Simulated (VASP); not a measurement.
Crystal: ZnSnN2.

```
Zn Sn N
1.0
     1.60744    0.92806    5.11428
    -1.60744    0.92806    5.11428
     0.00000   -1.85611    5.11428
Zn Sn N
1 1 2
Direct
  0.00000 0.00000 0.00000
  0.50000 0.50000 0.50000
  0.24626 0.24626 0.24626
  0.75374 0.75374 0.75374
```

This cell differs from its parent crystal: epitaxial xy strain +1.5%.

Base run:

- Program: VASP 6.6.1
- Functional: r2SCAN
- Potentials or basis: VASP PAW PBE potentials, release 64 (Zn, Sn_d, N)
- Cutoff: 520 eV
- k mesh: 10 × 10 × 10
- Occupations: gaussian, width 0.01 eV
- Spin: no spin polarisation

Its results: band gap on the k mesh 0.95 eV (least direct gap 1.17 eV); pressure -3.7 GPa; largest force 0.015 eV/Å.

Q: The run is repeated on the same cell with these changes: functional from r2SCAN to PBE; occupations from gaussian, width 0.01 eV to fermi-dirac, width 0.02 eV. What comes out?

A: Band gap on the k mesh 0.48 eV (least direct gap 0.72 eV); pressure 2.4 GPa; largest force 0.177 eV/Å.

Caveats: spin-orbit coupling is left out, which moves the levels of the heavy elements; the stress differs along the axes, from -6 to 1 GPa (at least some runs); the PAW data sets were made with another functional, which shifts forces and pressure a little (at least some runs); the stress differs along the axes, from 0 to 6 GPa (at least some runs); semilocal functionals underestimate gaps, and a narrow one can read as zero (at least some runs).

A k mesh can miss the band edges.

Wall-clock times with 4 atoms in the input: PBE single point, 5.3 min; r2SCAN single point, 18 min. They ran on one MPI rank of Intel Xeon Platinum 8259CL (Skylake/Cascade Lake). Launch command: `mpirun -np 1 vasp_std > vasp.out`. The times give a sense of scale, and aren't a controlled comparison. The hosts were shared, so the times are rough.
